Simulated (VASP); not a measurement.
A run of VASP 6.6.1:

The input INCAR:

```
  PREC = Accurate
  ENCUT = 600
  EDIFF = 1E-6
  ISMEAR = -1
  SIGMA = 0.02
  LREAL = F
  LASPH = T
  NELM = 200
  ALGO = Normal
  ISIF = 2
  LWAVE = F
  LCHARG = T
  ISPIN = 2
  MAGMOM = 0.63 -0.01
  LORBIT = 11
  NUPDOWN = 0.6
  LMAXMIX = 4
  GGA = PE
  LELF = T
  LVHAR = T
  NBANDS = 18
  GGA_COMPAT = F
```

Contents of KPOINTS:

```
Automatic mesh
0
Gamma
  6 6 6
```

POSCAR

```
CoO
1.0
   -1.5080000000      1.5080000000      2.1072480000
    1.5080000000     -1.5080000000      2.1072480000
    1.5080000000      1.5080000000     -2.1072480000
Co O
1 1
Direct
    0.0000000000      0.0000000000      0.0000000000
    0.5000000000      0.5000000000      0.0000000000
```

Potentials or basis: VASP PAW PBE potentials, release 64 (Co, O).

Run with:

```bash
$ cat potpaw_PBE.64/Co/POTCAR potpaw_PBE.64/O/POTCAR > POTCAR
$ mpirun -np 1 vasp_std > vasp.out
```

Hardware: 1 thread of Intel Xeon 8481C, with other jobs on the host.

Q: How long does it take, and how much memory?

A: It took 60 s on 1 thread of Intel Xeon 8481C, with other jobs on the host, peak memory 0.16 GiB. Counts: scf iterations 23, k points 30.
